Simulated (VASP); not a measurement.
# ZrTlF6 (Fm-3m) in VASP: single point with PBE

Aim: the single point of ZrTlF6 with PBE.

All numbers are computed with VASP 6.6.1; they aren't measurements. Logs are shortened: lines on timing, memory, paths and dates and some standing lists are left out, and cuts for length are marked.

## (1) The cell of the first run

Symmetry: Fm-3m, No. 225, cubic system. Conventional cell: a = 8.892 Å, b = 8.892 Å, c = 8.892 Å, α = 90.00°, β = 90.00°, γ = 90.00°. Within 2.7 Å of Zr (site symmetry m-3m) lie 6 F at 2.02 Å. Within 3.2 Å of Tl (site symmetry m-3m) lie 6 F at 2.42 Å. Within 2.7 Å of F (site symmetry 4mm) lie 1 Zr at 2.02 Å and 1 Tl at 2.42 Å.

## (2) Single point, PBE

Contents of INCAR:

```
ALGO = Normal
EDIFF = 1E-6
ENCUT = 1350
GGA = PE
GGA_COMPAT = F
ISIF = 2
ISMEAR = 0
LASPH = T
LCHARG = F
LREAL = F
LWAVE = F
NBANDS = 44
NELM = 120
PREC = Accurate
SIGMA = 0.1
```

Contents of KPOINTS:

```
k-points
0
Gamma
  8 8 8
```

Contents of POSCAR:

```
ZrTlF6
1.0
    0.0000000000      4.4461966974      4.4461966974
    4.4461966974      0.0000000000      4.4461966974
    4.4461966974      4.4461966974      0.0000000000
Zr Tl F
1 1 6
Direct
    0.0000000000      0.0000000000      0.0000000000
    0.5000000000      0.5000000000      0.5000000000
    0.7722941765      0.2277058235      0.2277058235
    0.2277058235      0.7722941765      0.7722941765
    0.2277058235      0.7722941765      0.2277058235
    0.7722941765      0.2277058235      0.7722941765
    0.2277058235      0.2277058235      0.7722941765
    0.7722941765      0.7722941765      0.2277058235
```

Potentials or basis: VASP PAW PBE potentials, release 64 (Zr_sv, Tl_d, F_h).

The run is started by

```bash
cat potpaw_PBE.64/Zr_sv/POTCAR potpaw_PBE.64/Tl_d/POTCAR potpaw_PBE.64/F_h/POTCAR > POTCAR
mpirun -np 1 vasp_std > vasp.out
```

OUTCAR:

```text
EDIFF = 1E-6
   ENCUT = 1350
   GGA = PE
   ISIF = 2
   ISMEAR = 0
   LASPH = T
   LREAL = F
   NELM = 120
   PREC = Accurate

 ion  position               nearest neighbor table
   1  0.000  0.000  0.000-   3 2.02   4 2.02   5 2.02   6 2.02   7 2.02   8 2.02
   2  0.500  0.500  0.500-   3 2.42   4 2.42   5 2.42   6 2.42   7 2.42   8 2.42
   3  0.772  0.228  0.228-   1 2.02   2 2.42
   4  0.228  0.772  0.772-   1 2.02   2 2.42
   5  0.228  0.772  0.228-   1 2.02   2 2.42
   6  0.772  0.228  0.772-   1 2.02   2 2.42
   7  0.228  0.228  0.772-   1 2.02   2 2.42
   8  0.772  0.772  0.228-   1 2.02   2 2.42

  LATTYP: Found a face centered cubic cell.
 ALAT       =     8.8923933948

  Lattice vectors:

 A1 = (   0.0000000000,   4.4461966974,   4.4461966974)
 A2 = (   4.4461966974,   0.0000000000,   4.4461966974)
 A3 = (   4.4461966974,   4.4461966974,   0.0000000000)

Analysis of symmetry for initial positions (statically):
=====================================================================
 Subroutine PRICEL returns:
 Original cell was already a primitive cell.

 Routine SETGRP: Setting up the symmetry group for a
 face centered cubic supercell.

 Subroutine GETGRP returns: Found 48 space group operations
 (whereof 48 operations were pure point group operations)
 out of a pool of 48 trial point group operations.

The static configuration has the point symmetry O_h .

Analysis of symmetry for dynamics (positions and initial velocities):
=====================================================================
 Subroutine PRICEL returns:
 Original cell was already a primitive cell.

 Routine SETGRP: Setting up the symmetry group for a
 face centered cubic supercell.

 Subroutine GETGRP returns: Found 48 space group operations
 (whereof 48 operations were pure point group operations)
 out of a pool of 48 trial point group operations.

The dynamic configuration has the point symmetry O_h .

 Subroutine INISYM returns: Found 48 space group operations
 (whereof 48 operations are pure point group operations),
 and found     1 'primitive' translations

----------------------------------------------------------------------------------------

                                     Primitive cell

  volume of cell :     175.7907

  direct lattice vectors                    reciprocal lattice vectors
     0.000000000  4.446196697  4.446196697    -0.112455664  0.112455664  0.112455664
     4.446196697  0.000000000  4.446196697     0.112455664 -0.112455664  0.112455664
     4.446196697  4.446196697  0.000000000     0.112455664  0.112455664 -0.112455664

  length of vectors
     6.287871670  6.287871670  6.287871670     0.194778923  0.194778923  0.194778923

  position of ions in fractional coordinates (direct lattice)
     0.000000000  0.000000000  0.000000000
     0.500000000  0.500000000  0.500000000
     0.772294176  0.227705824  0.227705824
     0.227705824  0.772294176  0.772294176
     0.227705824  0.772294176  0.227705824
     0.772294176  0.227705824  0.772294176
     0.227705824  0.227705824  0.772294176
     0.772294176  0.772294176  0.227705824

  ion indices of the primitive-cell ions
   primitive index   ion index
                 1           1
                 2           2
                 3           3
                 4           4
                 5           5
                 6           6
                 7           7
                 8           8

----------------------------------------------------------------------------------------

 KPOINTS: k-points

Automatic generation of k-mesh.
 Grid dimensions read from file:
 generate k-points for:    8    8    8

 Generating k-lattice:

  Cartesian coordinates                     Fractional coordinates (reciprocal lattice)
    -0.014056958  0.014056958  0.014056958     0.125000000  0.000000000  0.000000000
     0.014056958 -0.014056958  0.014056958     0.000000000  0.125000000  0.000000000
     0.014056958  0.014056958 -0.014056958     0.000000000  0.000000000  0.125000000

  Length of vectors
     0.024347365  0.024347365  0.024347365

  Shift w.r.t. Gamma in fractional coordinates (k-lattice)
     0.000000000  0.000000000  0.000000000

 Subroutine IBZKPT returns following result:
 ===========================================

 Found     29 irreducible k-points:

 Following reciprocal coordinates:
            Coordinates               Weight
  0.000000  0.000000  0.000000      1.000000
  0.125000  0.000000  0.000000      8.000000
  0.250000  0.000000  0.000000      8.000000
  0.375000  0.000000  0.000000      8.000000
  0.500000  0.000000  0.000000      4.000000
  0.125000  0.125000  0.000000      6.000000
[... 16 lines left out ...]
  0.500000  0.250000  0.125000     48.000000
 -0.375000  0.250000  0.125000     24.000000
 [... further k-points ...]
   k-points           NKPTS =     29   k-points in BZ     NKDIM =     29   number of bands    NBANDS=     44
   number of dos      NEDOS =    301   number of ions     NIONS =      8
   total plane-waves  NPLWV = 512000
   dimension x,y,z NGX =    80 NGY =   80 NGZ =   80
   dimension x,y,z NGXF=   160 NGYF=  160 NGZF=  160
   ions per type =               1   1   6
   NGX,Y,Z   is equivalent  to a cutoff of  21.15, 21.15, 21.15 a.u.
   NGXF,Y,Z  is equivalent  to a cutoff of  42.30, 42.30, 42.30 a.u.
 SYSTEM =  unknown system
   PREC   = accura    normal or accurate (medium, high low for compatibility)
   ISTART =      0    job   : 0-new  1-cont  2-samecut
   ICHARG =      2    charge: 1-file 2-atom 10-const
   ISPIN  =      1    spin polarized calculation?
   LNONCOLLINEAR =      F non collinear calculations
   LSORBIT =      F    spin-orbit coupling
   LASPH  =      T    aspherical Exc in radial PAW
   ENCUT  = 1350.0 eV  99.22 Ry    9.96 a.u.  18.84 18.84 18.84*2*pi/ulx,y,z
   NELM   =    120;   NELMIN=  2; NELMDL= -5     # of ELM steps
   EDIFF  = 0.1E-05   stopping-criterion for ELM
   LREAL  =      F    real-space projection
   EDIFFG = 0.1E-04   stopping-criterion for IOM
   NSW    =      0    number of steps for IOM
   IBRION =     -1    ionic relax: 0-MD 1-quasi-New 2-CG
   NFREE  =      0    steps in history (QN), initial steepest desc. (CG)
   ISIF   =      2    stress and relaxation
   ISYM   =      2    0-nonsym 1-usesym 2-fastsym
   POTIM  = 0.5000    time-step for ionic-motion
   TEBEG  =    0.0;   TEEND  =   0.0 temperature during run
   PSTRESS=    0.0 pullay stress
   NELECT =      67.0000    total number of electrons
   NUPDOWN=      -1.0000    fix difference up-down
   EMIN   =  10.00;   EMAX   =-10.00  energy-range for DOS
   EFERMI =   0.00;   METHOD = LEGACY
   ISMEAR =     0;   SIGMA  =   0.10  broadening in eV -4-tet -1-fermi 0-gaus
   EFERMI_NEDOS =   21; number of points for ismear=-14 and -15
   IALGO  =     38    algorithm
   IMIX   =      4    mixing-type and parameters
     AMIX     =   0.40;   BMIX     =  1.00
     AMIX_MAG =   1.60;   BMIX_MAG =  1.00
  volume/ion in A,a.u.               =      21.97       148.29
  Fermi-wavevector in a.u.,A,eV,Ry     =   1.186955  2.243021 19.168749  1.408863
  Thomas-Fermi vector in A             =   2.323117
   LORBIT       =      0    0 simple, 1 ext, 2 COOP (PROOUT), +10 PAW based schemes
   GGA     = PE    functional components
   LHFCALC =     F    Hartree Fock is set to
   AEXX    =    0.0000 exact exchange contribution
   IVDW    =     0    specifies the selected vdW correction
   LEPSILON=     F    determine dielectric tensor
   LRPA    =     F    only Hartree local field effects (RPA)
 non-spin polarized calculation
 Gauss-broadening in eV      SIGMA  =   0.10
  energy-cutoff  :     1350.00
  volume of cell :      175.79
 maximum number of plane-waves:     19844
 NGX is ok and might be reduce to    80

 number of electron      66.9999991 magnetization

 Free energy of the ion-electron system (eV)
  ---------------------------------------------------
  ext. energy  EPLUGINS =         0.00000000
  ---------------------------------------------------
  free energy    TOTEN  =       -45.30549159 eV

  energy without entropy =      -45.28515502  energy(sigma->0) =      -45.29532330

 E-fermi :  -0.7414     XC(G=0):  -7.2852

 val. band max:       -0.7582447315   @ k =   0.2500   0.1250   0.0000
 cond. band min:      -0.7060790667   @ k =   0.3750   0.2500   0.1250
 fundamental gap:      0.0521656648
 Fermi energy:        -0.7414497994

 k-point     1 :       0.0000    0.0000    0.0000
  band No.  band energies     occupation
      1     -49.3790      2.00000
      2     -27.8985      2.00000
      3     -27.8985      2.00000
      4     -27.8985      2.00000
      5     -23.0444      2.00000
      6     -22.9782      2.00000
[... 36 lines left out ...]
     43       7.4598      0.00000
     44       8.1348      0.00000

 k-point     2 :       0.1250    0.0000    0.0000
  band No.  band energies     occupation
      1     -49.3790      2.00000
      2     -27.8989      2.00000
      3     -27.8985      2.00000
      4     -27.8985      2.00000
      5     -23.0362      2.00000
      6     -22.9781      2.00000
[... 36 lines left out ...]
     43       7.7068      0.00000
     44       8.0957      0.00000

 k-point     3 :       0.2500    0.0000    0.0000
  band No.  band energies     occupation
      1     -49.3790      2.00000
      2     -27.8997      2.00000
      3     -27.8985      2.00000
      4     -27.8985      2.00000
      5     -23.0158      2.00000
      6     -22.9778      2.00000
[... 976 lines left out ...]
     43       8.3986      0.00000
     44       8.5782      0.00000

 k-point    24 :      -0.3750    0.2500    0.1250
  band No.  band energies     occupation
      1     -49.3790      2.00000
      2     -27.9003      2.00000
      3     -27.8987      2.00000
      4     -27.8986      2.00000
      5     -22.9967      2.00000
      6     -22.9843      2.00000
[... 36 lines left out ...]
     43       8.3283      0.00000
     44       8.8891      0.00000

 [... further k-points ...]

------------------------ aborting loop because EDIFF is reached ----------------------------------------

  FORCE on cell =-STRESS in cart. coord.  units (eV):
  Direction    XX          YY          ZZ          XY          YZ          ZX
  --------------------------------------------------------------------------------------
  -------------------------------------------------------------------------------------
  Total       -0.1776799     -0.1776799     -0.1776799      0.0000000     -0.0000000     -0.0000000
  in kB       -1.6193953     -1.6193953     -1.6193953      0.0000000     -0.0000000     -0.0000000
  external PRESSURE =      -1.6193953 kB  Pullay stress =       0.0000000 kB

 VOLUME and BASIS-vectors are now :
 -----------------------------------------------------------------------------
  energy-cutoff  :     1350.00
  volume of cell :      175.79
      direct lattice vectors                 reciprocal lattice vectors
     0.000000000  4.446196697  4.446196697    -0.112455664  0.112455664  0.112455664
     4.446196697  0.000000000  4.446196697     0.112455664 -0.112455664  0.112455664
     4.446196697  4.446196697  0.000000000     0.112455664  0.112455664 -0.112455664

 POSITION                                       TOTAL-FORCE (eV/Angst)
 -----------------------------------------------------------------------------------
      0.00000      0.00000      0.00000         0.000000      0.000000     -0.000000
      4.44620      4.44620      4.44620         0.000000      0.000000     -0.000000
      2.02485      4.44620      4.44620         0.040541      0.000000     -0.000000
      6.86754      4.44620      4.44620        -0.040541      0.000000     -0.000000
      4.44620      2.02485      4.44620         0.000000      0.040541     -0.000000
      4.44620      6.86754      4.44620         0.000000     -0.040541     -0.000000
      4.44620      4.44620      2.02485         0.000000      0.000000      0.040541
      4.44620      4.44620      6.86754         0.000000      0.000000     -0.040541
 -----------------------------------------------------------------------------------
    total drift:                                0.000000      0.000000     -0.000000

  FREE ENERGIE OF THE ION-ELECTRON SYSTEM (eV)
  ---------------------------------------------------
  free  energy   TOTEN  =       -45.3054915866 eV

  energy  without entropy=      -45.2851550226  energy(sigma->0) =      -45.29532330
```

It took 14 min on 1 thread of Intel Xeon 6975P-C (Granite Rapids), shared host; peak memory 1.5 GiB.

What came out:

```
Free energy            : -45.3055 eV
Pressure               : -0.2 GPa
Largest force          : 0.041 eV/Å
Band gap on the k mesh : zero (an odd number of electrons rules out a gap without spin polarisation)
```

Forces on the atoms (eV/Å):
```
Zr   0.000  0.000  0.000
Tl   0.000  0.000  0.000
F    0.041  0.000  0.000
F   -0.041  0.000  0.000
F    0.000  0.041  0.000
F    0.000 -0.041  0.000
F    0.000  0.000  0.041
F    0.000  0.000 -0.041
```

Levels at points of the mesh, in eV from the Fermi level:
```
           k point  band 32  band 33  band 34  band 35  band 36  band 37
(0.00, 0.00, 0.00)    -2.65    -2.65    -0.27     4.49     4.49     4.49
(0.50, 0.00, 0.00)    -2.80    -2.74     0.37     4.38     4.50     4.50
(0.50, 0.50, 0.00)    -2.82    -2.65    -0.49     4.50     4.56     4.56
```

Caveat: spin-orbit coupling is left out, which moves the levels of the heavy elements; an odd number of electrons without spin polarisation forces a metal; a magnetic or distorted state may lie lower.

The gap in the log of VASP goes by the Fermi energy; the results here count the filled bands.